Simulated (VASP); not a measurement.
Runs of VASP 6.6.1 on KCl. The structure is that of space group Pm-3m (No. 221), or close to it. The cells are those of the table. 

```tsv
task	cell	smearing	gap on the mesh (eV)	pressure (GPa)
single point	a = 3.716 Å, 2 atoms	gaussian 0.02 eV	5.24	(a)
single point	a = 3.634 Å, 2 atoms	gaussian 0.1 eV	5.58	4.5
relaxation of cell and atoms	relaxed from a = 3.634 Å, 2 atoms	gaussian 0.02 eV	4.81	0.0
single point	a = 3.675 Å, 2 atoms	gaussian 0.02 eV	(b)	3.3
single point	a = 3.873 Å, 2 atoms	gaussian 0.02 eV	4.69	-0.5
single point	a = 3.757 Å, 2 atoms	gaussian 0.02 eV	5.08	1.4
single point	a = 3.835 Å, 2 atoms	gaussian 0.02 eV	4.81	0.0
single point	a = 3.959 Å, 2 atoms	gaussian 0.02 eV	4.44	-1.4
```

Alike in all rows: level PBE; potentials or basis VASP PAW PBE potentials, release 64 (K_sv, Cl); no spin polarisation; k mesh 6 × 6 × 6; cutoff (eV) 500.

Q: Estimate the missing entries.

A: (a) 2.3; (b) 5.40.

Caveats: the cell stands under pressure (at least some runs).

A k mesh can miss the band edges.

Wall times with 2 atoms in the input: PBE single point (7 runs), 11 to 17 s each; PBE cell relaxation, 39 s. They ran on one MPI rank of AMD EPYC 7R43 (Zen 3). The times give a sense of scale, and aren't a controlled comparison. The hosts were shared with other jobs, which can slow a run.
